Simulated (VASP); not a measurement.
## GaAs: single point with PBE

Crystal: GaAs.

```
Ga As
1.0
     0.00000    2.83249    2.83249
     2.83249    0.00000    2.83249
     2.83249    2.83249    0.00000
Ga As
1 1
Direct
  0.00000 0.00000 0.00000
  0.75000 0.75000 0.75000
```

```
Program                : VASP 6.6.1
Task                   : single point
Functional             : PBE
Potentials or basis    : VASP PAW PBE potentials, release 64 (Ga_d, As)
Cutoff                 : 500 eV
k mesh                 : 8 × 8 × 8
Occupations            : fermi-dirac, width 0.01 eV
Spin                   : no spin polarisation
Dipole correction      : no
Further INCAR settings : ALGO = Normal; EDIFF = 1e-06; NBANDS = 16
```

- Pressure: 3.0 GPa
- Band gap on the k mesh: 0.47 eV

Levels at points of the mesh, in eV from the valence-band top:
```csv
k point,band 5,band 6,band 7,band 8,band 9,band 10,band 11,band 12,band 13,band 14
"(0.00, 0.00, 0.00)",-14.72,-12.68,0.00,0.00,0.00,0.47,3.73,3.73,3.73,7.57
"(0.50, 0.00, 0.00)",-14.72,-10.94,-6.61,-1.13,-1.13,0.98,4.63,4.63,7.75,10.36
"(0.50, 0.50, 0.00)",-14.71,-10.20,-6.79,-2.66,-2.66,1.47,1.66,10.12,10.12,10.93
```

It took 24 s on 1 thread of Intel Xeon 8481C, on a shared host, peak memory 0.17 GiB.

Caveat: semilocal functionals underestimate gaps, and a narrow one can read as zero.
